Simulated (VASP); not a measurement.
A run of VASP 6.6.1 is set up as follows.

The input POSCAR:

```
Al3GaN4
1.0
    4.7861780897      0.0000000000      0.0000579149
    0.0000000000      2.9687013844      0.0000000000
   -0.0031262050      0.0000000000      5.1398733296
Al Ga N
3 1 4
Direct
    0.5002216619      0.5000000000      0.1672550744
    0.0006683707      0.5000000000      0.8349019373
    0.0010043252      0.0000000000      0.3316444639
    0.4994946877      0.0000000000      0.6662044643
    0.1107069788      0.0000000000      0.6663170124
    0.1226755896      0.5000000000      0.1671322917
    0.6254135998      0.5000000000      0.8406810066
    0.6234137862      0.0000000000      0.3258647496
```

Contents of INCAR.step1:

```
PREC     = Accurate       # precision mode
ENCUT    = 520            # plane-wave cutoff, eV
ISMEAR   = 0              # smearing method
SIGMA    = 0.05           # smearing width, eV
LREAL    = F              # projectors in reciprocal space
LASPH    = T              # aspherical terms in the spheres
NELM     = 100            # most SCF steps
NBANDS   = 31             # bands
GGA      = PE             # functional
ALGO     = Normal         # electronic algorithm
EDIFF    = 1E-4           # SCF threshold, eV
LWAVE    = T              # write WAVECAR
LCHARG   = F              # write CHGCAR
```

File INCAR.step2:

```
PREC     = Accurate       # precision mode
ENCUT    = 520            # plane-wave cutoff, eV
EDIFF    = 1E-7           # SCF threshold, eV
ISMEAR   = 0              # smearing method
SIGMA    = 0.05           # smearing width, eV
LREAL    = F              # projectors in reciprocal space
LASPH    = T              # aspherical terms in the spheres
NELM     = 100            # most SCF steps
ALGO     = Normal         # electronic algorithm
ISIF     = 2              # what is computed and relaxed
LWAVE    = F              # write WAVECAR
LCHARG   = F              # write CHGCAR
METAGGA  = R2SCAN         # meta-GGA
LMIXTAU  = T            
NBANDS   = 31             # bands
ISTART   = 1
```

The input KPOINTS:

```
Automatic mesh
0
Gamma
  6 8 4
```

Potentials or basis: VASP PAW PBE potentials, release 64 (Al, Ga_d, N).

Command:

```console
$ cat potpaw_PBE.64/Al/POTCAR potpaw_PBE.64/Ga_d/POTCAR potpaw_PBE.64/N/POTCAR > POTCAR
$ cp INCAR.step1 INCAR
$ mpirun -np 1 vasp_std > vasp.out
$ cp INCAR.step2 INCAR
$ mpirun -np 1 vasp_std > vasp.out
```

Task: Predict the pressure.

Result: 43.7 GPa.

Task: What does it give for the largest force?

Result: 0.228 eV/Å.

Task: Estimate the band gap on the k mesh.

Result: 5.47 eV.

Stress tensor (GPa, compression positive):
```
42.34  0.00 -0.01
 0.00 44.39  0.00
-0.01  0.00 44.27
```

Caveat: the cell differs from its parent crystal (strain -0.050 along x and y, -0.050 along z); the cell stands under pressure; the PAW data sets were made with another functional, which shifts forces and pressure a little. A k mesh can miss the band edges.

Timing: the r2SCAN single point behind this (8 atoms in its input) needed 4.1 min on one MPI rank of Intel Xeon 6975P-C (Granite Rapids). The host was shared with other jobs.
